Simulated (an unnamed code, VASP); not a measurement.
**One calculation of Al4AgP4, two programs**

The input INCAR:

```
ALGO = Normal
DIPOL = 0.5 0.5 0.253
EDIFF = 1E-6
ENCUT = 400
GGA = PE
GGA_COMPAT = False
IDIPOL = 3
ISIF = 2
ISMEAR = 0
ISPIN = 2
IVDW = 12
LASPH = True
LCHARG = True
LDIPOL = True
LELF = True
LMAXMIX = 4
LORBIT = 11
LREAL = False
LVACPOTAV = True
LVHAR = True
LWAVE = False
MAGMOM = 0 0 0 0 0 0 0 0 1
NBANDS = 36
NELM = 200
NELMDL = -8
PREC = Accurate
SIGMA = 0.05
```

File KPOINTS:

```
k-points
0
Gamma
  6 6 1
```

POSCAR

```
Al4AgP4
1.0
    7.8526112915     -0.0000000001      0.0000000000
   -3.9263056457      6.8005608646      0.0000000000
    0.0000000000      0.0000000000     17.3087508995
Al P Ag
4 4 1
Direct
    0.1666666667      0.3333333333      0.2316025531
    0.1666666667      0.8333333333      0.2316025531
    0.6666666667      0.3333333333      0.2316025531
    0.6666666667      0.8333333333      0.2316025531
    0.3333333333      0.1666666667      0.2310969765
    0.3333333333      0.6666666667      0.2310969765
    0.8333333333      0.1666666667      0.2310969765
    0.8333333333      0.6666666667      0.2310969765
    0.5000000000      0.5000000000      0.4222575587
```

Input for the unnamed code:

```yaml
crystal:
  lattice:
    - [7.8526112915, -1.0e-10, 0.0]
    - [-3.9263056457, 6.8005608646, 0.0]
    - [0.0, 0.0, 17.3087508995]
  atoms:
    - { symbol: Al, position: [0.1666666667, 0.3333333333, 0.2316025531] }
    - { symbol: Al, position: [0.1666666667, 0.8333333333, 0.2316025531] }
    - { symbol: Al, position: [0.6666666667, 0.3333333333, 0.2316025531] }
    - { symbol: Al, position: [0.6666666667, 0.8333333333, 0.2316025531] }
    - { symbol: P, position: [0.3333333333, 0.1666666667, 0.2310969765] }
    - { symbol: P, position: [0.3333333333, 0.6666666667, 0.2310969765] }
    - { symbol: P, position: [0.8333333333, 0.1666666667, 0.2310969765] }
    - { symbol: P, position: [0.8333333333, 0.6666666667, 0.2310969765] }
    - { symbol: Ag, position: [0.5, 0.5, 0.4222575587], spin: 1.0 }
basis:
  ecutwfc: 420
kpoints:
  mp_grid: { grid: [6, 6, 1] }
hamiltonian:
  xc: pbe
  pseudopotentials: { kind: paw, paw: { folder: soft_1 } }
  dispersion: d3bj
scf:
  occupations: { method: gaussian, width: 0.05 }
output:
  forces: true
  eigenvalues: true
  populations: true
magnetization:
  spin_polarized: true
efield:
  axis: 3
  dipole_correction: true
  ramp_width: 0.04
```

Alike in both runs: task single point; functional PBE; dispersion D3(BJ); k mesh 6 × 6 × 1; occupations gaussian, width 0.05 eV; collinear spin.

|  | VASP | unnamed code |
| --- | --- | --- |
| version | VASP 6.6.1 | unnamed code |
| potentials or method | VASP PAW PBE potentials, release 64 (Al, P, Ag) | scalar-relativistic, plane waves, PAW |
| plane-wave cutoff (eV) | 400 | 420 |
| valence electrons in the cell | 43 | 51 |

|  | VASP | unnamed code | unnamed code less VASP |
| --- | --- | --- | --- |
| gap on the k mesh at the Fermi level (eV) | 0.29 | 0.29 | +0.001 |
| least direct gap on the mesh (eV) | 0.55 | 0.56 | +0.002 |
| rms of the force components (eV/Å) | 0.086 | 0.086 | +0.0002 |
| net moment per atom (μB) | 0.11 | 0.11 | 0.000 |
| size of the moment on the site where the two differ most (μB) | 0.31 | 0.59 | +0.272 |

Site moments also hang on the region over which each program counts them. Atom by atom the forces differ by 0.000 eV/Å (rms over components). VASP's potentials hold 43 valence electrons a cell and the unnamed code's 51, so a difference there can come from the potentials and not from the codes.

How long it took:

- unnamed code: 79 s of wall time on 1 thread of an Arm Neoverse V1, started by `dft run input.yaml --threads 1 --pin off --max-ram 3072MiB --backend cpu --events-out ev --progress --plain --runs-dir out`.

Each time is that of a single run on a host shared with other jobs, which can slow it. A time includes anything else that the run computed. The unnamed code was a development build.
